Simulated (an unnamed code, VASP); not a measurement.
## Al2Au in VASP and in the unnamed code

```
Al Au
1.0
     0.00000    3.00000    3.00000
     3.00000    0.00000    3.00000
     3.00000    3.00000    0.00000
Al Au
2 1
Direct
  0.25000 0.25000 0.25000
  0.75000 0.75000 0.75000
  0.00000 0.00000 0.00000
```

Alike in both runs: task electric field gradients; functional PBE; k mesh 10 × 10 × 10; occupations fermi-dirac, width 0.03 eV; no spin polarisation.

```csv
,VASP,unnamed code
version,VASP 6.6.1,unnamed code
potentials or method,"VASP PAW PBE potentials, release 64 (Al, Au)","PAW with the unnamed code's default frozen-core files, scalar-relativistic"
plane-wave cutoff (eV),400,420
valence electrons in the cell,17,25
```

VASP gave:

| Quantity | Value |
| --- | --- |
| pressure (GPa) | 3.2 |

Which values does the unnamed code return?

Pressure (GPa): 3.5.

VASP's potentials hold 17 valence electrons a cell and the unnamed code's 25, so a difference there can come from the potentials and not from the codes.

Neither program's run includes spin-orbit coupling.
